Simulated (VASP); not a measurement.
Set up this calculation in VASP 6.6.1, as the native input.

```yaml
Task: single point
Functional: PBEsol
Potentials_or_basis: VASP PAW PBE potentials, release 64 (Ag)
Cutoff: 400 eV
k_mesh: 1 × 1 × 1
Occupations: gaussian, width 0.005 eV
Spin: collinear spin
Starting_moments: "[1.0] μB"
Dipole_correction: no
Further_INCAR_settings: ALGO = Normal; EDIFF = 1e-06; NBANDS = 16; ISYM = 0; NELMDL = -8
```

The structure of Ag lies in POSCAR:

```
Ag
1.0
   15.0000000000      0.0000000000      0.0000000000
    0.0000000000     15.5000000000      0.0000000000
    0.0000000000      0.0000000000     16.0000000000
Ag
1
Direct
    0.5000000000      0.5000000000      0.5000000000
```

The input as run:

INCAR

```
SYSTEM = Ag
PREC = Accurate ; ENCUT = 400
EDIFF = 1E-6 ; ISMEAR = 0
SIGMA = 0.005 ; LREAL = .False.
LASPH = .True. ; NELM = 200
ALGO = Normal ; ISIF = 2
LWAVE = .False. ; LCHARG = .True.
ISPIN = 2 ; MAGMOM = 1
LORBIT = 11 ; LMAXMIX = 4
GGA = PS ; LELF = .True.
LVHAR = .True. ; ISYM = 0
NBANDS = 16 ; GGA_COMPAT = .False.
NELMDL = -8
```

KPOINTS

```
regular mesh
0
Gamma
  1 1 1
  0 0 0
```

Potentials or basis: VASP PAW PBE potentials, release 64 (Ag).

Run with:

```bash
$ cat potpaw_PBE.64/Ag/POTCAR > POTCAR
$ mpirun -np 1 vasp_gam > vasp.out
```

Results of the run:

- Gap between the frontier levels: 0.87 eV
- Net moment: 1.00 μB per cell
- Site moments: Ag +0.34 μB
- Valence electrons inside the program's atomic spheres: Ag 9.71

It took 9.8 min on 1 thread of Intel Xeon 8481C, with other jobs on the host, peak memory 2.4 GiB.
